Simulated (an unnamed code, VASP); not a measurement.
**One calculation of Mn2Cd, two programs**

```
Mn Cd
1.0
     0.00000    3.51584    3.51584
     3.51584    0.00000    3.51584
     3.51584    3.51584    0.00000
Mn Cd
4 2
Direct
  0.62500 0.62500 0.62500
  0.12500 0.62500 0.62500
  0.62500 0.62500 0.12500
  0.62500 0.12500 0.62500
  0.00000 0.00000 0.00000
  0.25000 0.25000 0.25000
```

Alike in both runs: task single point; functional PBE; k mesh 10 × 10 × 10; collinear spin.

```csv
,VASP,unnamed code
version,VASP 6.6.1,unnamed code
potentials or method,"VASP PAW PBE potentials, release 64 (Mn_pv, Cd)","scalar-relativistic, plane waves, PAW"
plane-wave cutoff (eV),500,420
occupations,tetrahedron,tetrahedron-uncorrected
valence electrons in the cell,76,100
```

VASP gave:

| Property | Result |
| --- | --- |
| gap on the k mesh at the Fermi level (eV) | none |
| pressure (GPa) | 0.3 |
| net moment per atom (μB) | 1.23 |
| size of the moment on the site where the two differ most (μB) | 1.82 |

**Question.** Estimate the unnamed code's values.

**Answer.** gap on the k mesh at the Fermi level (eV): none; pressure (GPa): -0.2; net moment per atom (μB): 1.22; size of the moment on the site where the two differ most (μB): 1.77.

Site moments also hang on the region over which each program counts them. A gap of «none» marks a metal or a gap that the smearing closes. VASP's potentials hold 76 valence electrons a cell and the unnamed code's 100, so a difference there can come from the potentials and not from the codes. The unnamed code's warnings: band table not solved further.

Cost of the runs:

|  | VASP | unnamed code |
| --- | --- | --- |
| wall time | not given | 53 s |
| run on | 1 core | 1 thread |
| processor | Intel Xeon 8259CL | Arm Neoverse V2 |
| launch command | `mpirun -np 1 vasp_std > vasp.out` | `dft run input.yaml --threads 1 --pin off --max-ram 2560MiB --backend cpu --events-out ev --progress --plain --runs-dir out` |

Each run was timed once on a host shared with other jobs, which can slow it. A time includes anything else that the run computed. The unnamed code was a development build. These times show the scale of the cost.
